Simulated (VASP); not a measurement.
Set up this calculation in VASP 6.6.1, as the native input.

- Task: single point
- Functional: PBE
- Potentials or basis: VASP PAW PBE potentials, release 64 (Fe)
- Cutoff: 520 eV
- k mesh: 18 × 18 × 10
- Occupations: gaussian, width 0.05 eV
- Spin: non-collinear spin, typed start, spin-orbit coupling
- Starting moments: [[0.0, 0.0, 2.5], [0.0, 0.0, 2.5]] μB
- Dipole correction: no
- Further INCAR settings: ALGO = Fast; EDIFF = 1e-06; NBANDS = 28

The structure of Fe lies in POSCAR:

```
Fe
1.0
    2.5275150695      0.0000000000      0.0000000000
   -1.2637575347      2.1888922586      0.0000000000
    0.0000000000      0.0000000000      4.3806118562
Fe
2
Direct
    0.3333333333      0.6666666667      0.7500000000
    0.6666666667      0.3333333333      0.2500000000
```

This isn't the form of Fe at room conditions, which is bcc.

One way to write it, as run:

INCAR

```
SYSTEM = Fe
PREC     = Accurate       ! precision mode
ENCUT    = 520            ! plane-wave cutoff, eV
EDIFF    = 1E-6           ! SCF threshold, eV
ISMEAR   = 0              ! smearing method
SIGMA    = 0.05           ! smearing width, eV
LREAL    = .False.        ! projectors in reciprocal space
LASPH    = .True.         ! aspherical terms in the spheres
NELM     = 150            ! most SCF steps
ALGO     = Fast           ! electronic algorithm
ISIF     = 2              ! what is computed and relaxed
LWAVE    = .False.        ! write WAVECAR
LCHARG   = .True.         ! write CHGCAR
MAGMOM   = 0 0 2.5 0 0 2.5 ! initial moments
LORBIT   = 11             ! projections on sites
LSORBIT  = .True.         ! spin-orbit coupling
GGA_COMPAT= .False.      
LORBMOM  = .True.       
LMAXMIX  = 4              ! l up to which the mixer works
GGA      = PE             ! functional
LVHAR    = .True.       
NBANDS   = 28             ! bands
```

KPOINTS

```
regular mesh
0
Gamma
  18 18 10
  0 0 0
```

Potentials or basis: VASP PAW PBE potentials, release 64 (Fe).

Launch:

```bash
$ cat potpaw_PBE.64/Fe/POTCAR > POTCAR
$ mpirun -np 1 vasp_ncl > vasp.out
```

It gave:

The pressure is -0.8 GPa, the net moment is 5.18 μB per cell and the valence electrons inside the program's atomic spheres are Fe 7.15.

Run time: 40 min on 1 thread of Oxide Virtual Turin-like Processor, with other jobs on the host, peak memory 0.4 GiB.
